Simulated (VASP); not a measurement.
# BPt: single point with HSE06

BPt:

```xyz
2
Lattice="-1.6113 1.6113 2.2516 1.6113 -1.6113 2.2516 1.6113 1.6113 -2.2516" Properties=species:S:1:pos:R:3 pbc="T T T"
B     0.0000    0.0000    2.2516
Pt    0.0000    0.0000    0.0000
```

```
Program             : VASP 6.6.1
Task                : single point
Functional          : HSE06
Potentials or basis : VASP PAW PBE potentials, release 64 (B, Pt)
Cutoff              : 420 eV
k mesh              : 6 × 6 × 6
Occupations         : methfessel-paxton, width 0.05 eV
Spin                : no spin polarisation
```

```
Pressure               : -8.1 GPa
Band gap on the k mesh : zero (an odd number of electrons rules out a gap without spin polarisation)
```

Stress tensor (GPa, compression positive):
```
-9.21  0.00  0.00
 0.00 -9.21  0.00
 0.00  0.00 -5.90
```

Levels at points of the mesh, in eV from the Fermi level:
```
           k point  band 2  band 3  band 4  band 5  band 6  band 7  band 8  band 9  band 10  band 11
(0.00, 0.00, 0.00)   -5.24   -5.24   -5.13   -4.13   -4.08    2.87    2.89    2.89    12.48    12.72
(0.50, 0.00, 0.00)   -8.15   -6.78   -6.77   -3.15   -3.09   -0.94    8.18    8.56     8.76    11.79
(0.50, 0.50, 0.00)   -6.89   -4.94   -3.08   -2.64   -2.58   -0.19   -0.09    1.86     7.85    14.94
(0.50, 0.50, 0.50)   -6.86   -4.85   -3.04   -2.61   -2.61   -0.25   -0.25    2.05     7.67    14.76
```

It took 38 min on 1 thread of Oxide Virtual Turin-like Processor, with other jobs on the host, peak memory 0.22 GiB.

Caveat: the k points lie up to 0.40 Å⁻¹ apart, too coarse for converged energies and pressures of a metal; the PAW data sets were made with another functional, which shifts forces and pressure a little; spin-orbit coupling is left out, which moves the levels of the heavy elements; an odd number of electrons without spin polarisation forces a metal; a magnetic or distorted state may lie lower.
